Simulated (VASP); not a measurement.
A run of VASP 6.6.1 is set up as follows.

Contents of INCAR:

```
ALGO = Normal
EDIFF = 1E-6
ENCUT = 500
GGA = CA
GGA_COMPAT = F
ISIF = 2
ISMEAR = 0
LASPH = T
LCHARG = F
LREAL = F
LWAVE = F
NBANDS = 16
NELM = 120
PREC = Accurate
SIGMA = 0.02
```

Contents of KPOINTS:

```
k-points
0
Gamma
  8 8 8
```

Contents of POSCAR:

```
CdTe
1.0
    0.0000000000      3.1047719999      3.1047719999
    3.1047719999      0.0000000000      3.1047719999
    3.1047719999      3.1047719999      0.0000000000
Cd Te
1 1
Direct
    0.0000000000      0.0000000000      0.0000000000
    0.2500000000      0.2500000000      0.2500000000
```

Potentials or basis: VASP PAW LDA potentials, release 64 (Cd, Te).

The run is started by

```sh
$ cat potpaw_LDA.64/Cd/POTCAR potpaw_LDA.64/Te/POTCAR > POTCAR
$ mpirun -np 1 vasp_std > vasp.out
```

(1) Estimate the pressure.

(2) Estimate the band gap on the k mesh.

Results:

(1) 5.9 GPa.

(2) 0.95 eV.

Caveat: the cell stands under pressure; spin-orbit coupling is left out, which moves the levels of the heavy elements.

Cost: the LDA single point behind this (2 atoms in its input) took 19 s (wall time) on one MPI rank of Intel Xeon (Emerald Rapids). The host was shared with other jobs.
